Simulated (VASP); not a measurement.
**Nd4O: relaxation of cell and atoms with PBE**

Nd4O:

```
Nd O
1.0
     3.89197   -4.08684    0.00000
     3.89197    4.08684    0.00000
     0.00000    0.00000    3.49487
Nd O
4 1
Direct
  0.81060 0.18940 0.50000
  0.18940 0.81060 0.50000
  0.28520 0.28520 0.00000
  0.71480 0.71480 0.00000
  0.00000 0.00000 0.00000
```

The cell was generated, and may not be a known phase.

```yaml
Program: VASP 6.6.1
Task: relaxation of cell and atoms
Functional: PBE
Potentials_or_basis: VASP PAW PBE potentials, release 64 (Nd_3, O), 4f in core
Cutoff: 600 eV
k_mesh: 4 × 4 × 6
Occupations: gaussian, width 0.1 eV
Spin: no spin polarisation
Dipole_correction: no
Further_INCAR_settings: ALGO = Normal; EDIFF = 1e-07; IBRION = 2; EDIFFG = -0.04; NSW = 90; ISIF = 3
```

```json
{
  "Relaxed volume": "28.70 Å³/atom",
  "Relaxed cell": "a = 6.369 Å, b = 6.369 Å, c = 3.715 Å, α = 90.00°, β = 90.00°, γ = 72.25°",
  "Space group after relaxing (to 0.1 Å)": "Cmmm (No. 65)",
  "Energy gained by relaxing": "435.3 meV/atom",
  "Ionic steps": "37",
  "Pressure after relaxing": "0.0 GPa",
  "Largest force after relaxing": "0.039 eV/Å",
  "Band gap on the k mesh": "zero (bands 25 and 26 overlap by 0.64 eV)"
}
```

Forces in eV/Å, atoms in the order of the input:
```
Nd   0.000  0.039  0.000
Nd   0.000 -0.039  0.000
Nd   0.002  0.000  0.000
Nd  -0.002  0.000  0.000
O    0.000  0.000  0.000
```

The path:
```csv
step,energy change (eV),largest force (eV/Å),pressure (GPa),volume (Å³)
1,0.0000,2.6328,22.52,111.18
2,-1.1134,0.9116,-6.83,169.43
3,-1.9472,0.3506,0.30,140.85
4,-1.9473,0.3254,0.56,140.21
5,-1.9703,0.2487,0.19,141.80
6,-1.9863,0.1335,-0.39,144.68
7,-1.9896,0.0249,0.28,143.36
8,-1.9897,0.0340,0.16,143.58
9,-1.9914,0.0158,0.11,143.93
10,-1.9925,0.0520,0.05,144.46
11,-1.9934,0.0631,-0.06,144.83
12,-1.9950,0.0962,-0.38,145.94
13,-1.9951,0.1108,-0.52,146.45
14,-1.9953,0.1111,-0.53,146.47
15,-1.9956,0.1122,-0.54,146.52
16,-1.9964,0.1142,-0.55,146.63
17,-1.9979,0.1182,-0.59,146.85
18,-2.0012,0.1248,-0.68,147.29
19,-2.0089,0.1288,-0.88,148.13
20,-2.0240,0.0808,-1.27,149.71
21,-2.0262,0.2595,-1.82,152.42
22,-2.0295,0.1460,-1.51,150.94
23,-2.0310,0.1568,-1.51,150.97
24,-2.0349,0.1914,-1.50,151.04
25,-2.0416,0.2695,-1.46,151.15
26,-2.0504,0.4666,-1.31,151.19
27,-2.0603,0.4787,-1.13,150.53
28,-2.0853,0.5164,-0.55,148.57
29,-2.1119,0.5963,0.74,144.65
30,-2.1132,0.6235,1.20,143.35
31,-2.1332,0.5113,1.05,143.09
32,-2.1660,0.1874,0.71,142.22
33,-2.1677,0.0857,0.63,141.93
34,-2.1732,0.0499,0.16,143.06
35,-2.1746,0.0205,-0.24,144.05
36,-2.1758,0.0284,-0.16,143.83
37,-2.1766,0.0395,-0.04,143.52
```

Final structure:
```cif
data_structure
_symmetry_space_group_name_H-M 'P 1'
_symmetry_Int_Tables_number 1
_cell_length_a 6.3690
_cell_length_b 6.3690
_cell_length_c 3.7151
_cell_angle_alpha 90.000
_cell_angle_beta 90.000
_cell_angle_gamma 72.247
_cell_volume 143.52
loop_
_atom_site_label
_atom_site_type_symbol
_atom_site_fract_x
_atom_site_fract_y
_atom_site_fract_z
_atom_site_occupancy
Nd1 Nd 0.77245 0.22755 0.50000 1
Nd2 Nd 0.22755 0.77245 0.50000 1
Nd3 Nd 0.24139 0.24139 0.00000 1
Nd4 Nd 0.75861 0.75861 0.00000 1
O1 O 0.00000 0.00000 0.00000 1
```

Levels at points of the mesh, in eV from the Fermi level:
```
           k point  band 21  band 22  band 23  band 24  band 25  band 26  band 27  band 28  band 29  band 30
(0.00, 0.00, 0.00)    -3.35    -1.32    -1.30    -0.79    -0.42     1.20     1.29     1.40     1.64     2.14
(0.50, 0.00, 0.00)    -2.05    -1.81    -0.78    -0.23     0.02     0.87     0.96     1.11     1.68     1.89
(0.50, 0.50, 0.00)    -1.89    -1.36    -0.49    -0.28    -0.23    -0.16     0.50     0.95     1.80     2.01
(0.00, 0.00, 0.50)    -0.84    -0.62    -0.32     0.11     0.35     0.44     0.44     0.70     0.84     0.88
(0.50, 0.00, 0.50)    -1.19    -0.69    -0.66    -0.19    -0.19     0.09     0.30     0.81     1.06     1.92
(0.50, 0.50, 0.50)    -1.84    -1.27    -1.26    -1.24    -0.61    -0.29     1.28     1.85     1.99     2.04
```

Run time: 44 min on 1 thread of Intel(R) Xeon(R) Platinum 8375C CPU @ 2.90GHz (Ice Lake) (shared host), peak memory 0.31 GiB.

Caveat: the volume moved by over 15 % at a fixed basis, so the end points are rough; spin-orbit coupling is left out, which moves the levels of the heavy elements; the 4f electrons are frozen in the core, so they carry no moment and show no levels; the run has no spin polarisation. Spin polarisation is off, so any magnetic state and its effect on volume and gap are missing.
